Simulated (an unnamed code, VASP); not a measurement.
Cu: VASP beside the unnamed code

INCAR

```
PREC = Accurate
ENCUT = 520
EDIFF = 1E-6
ISMEAR = 0
SIGMA = 0.15
LREAL = False
LASPH = True
NELM = 80
ALGO = Fast
ISIF = 2
LWAVE = False
LCHARG = True
GGA = CA
LELF = True
LVHAR = True
NBANDS = 12
```

KPOINTS

```
Automatic mesh
0
Gamma
  22 22 22
```

The input POSCAR:

```
Cu
1.0
   -1.4987500000      1.4987500000      1.2740500000
    1.4987500000     -1.4987500000      1.2740500000
    1.4987500000      1.4987500000     -1.2740500000
Cu
1
Direct
    0.0000000000      0.0000000000      0.0000000000
```

Input for the unnamed code:

```yaml
crystal:
  lattice:
    - [-1.49875, 1.49875, 1.27405]
    - [1.49875, -1.49875, 1.27405]
    - [1.49875, 1.49875, -1.27405]
  atoms:
    - { symbol: Cu, position: [0.0, 0.0, 0.0] }
basis:
  ecutwfc: 520.0
kpoints:
  mp_grid: { grid: [22, 22, 22] }
hamiltonian:
  xc: lda
  pseudopotentials: { kind: paw, paw: { folder: soft_1 } }
scf:
  occupations: { method: gaussian, width: 0.15 }
output:
  forces: true
  stress: true
  eigenvalues: true
```

Alike in both runs: task single point; functional LDA; k mesh 22 × 22 × 22; occupations gaussian, width 0.15 eV; no spin polarisation.

```csv
,VASP,unnamed code
version,VASP 6.6.1,unnamed code
potentials or method,"VASP PAW LDA potentials, release 64 (Cu), cutoff 520 eV","scalar-relativistic, plane waves, PAW"
valence electrons in the cell,11,19
```

```tsv
	VASP	unnamed code	unnamed code less VASP
gap on the k mesh at the Fermi level (eV)	none	none	-
pressure (GPa)	-6.0	-6.8	-0.86
traceless stress, the component that is largest in VASP (GPa)	2.75	2.72	-0.038
```

LDA's correlation is that of Perdew and Zunger in VASP and of Perdew and Wang (1992) in the unnamed code. A gap of «none» marks a metal or a gap that the smearing closes. VASP's potentials hold 11 valence electrons a cell and the unnamed code's 19, so a difference there can come from the potentials and not from the codes.

How long it took:

|  | VASP | unnamed code |
| --- | --- | --- |
| wall time | not given | 3.6 s |
| run on | 1 core | 1 thread |
| processor | Intel Xeon 6975P-C (Granite Rapids) | AMD EPYC 9R45 (Zen 5) |
| launch command | `mpirun -np 1 vasp_std > vasp.out` | `dft run input.yaml --threads 1 --pin off --max-ram 2048MiB --backend cpu --events-out ev --progress --plain --runs-dir out` |

Each time is that of a single run on a shared host, so it is rough. A run may also have computed things that aren't shown. The unnamed code was a development build. These times show the scale of the cost.
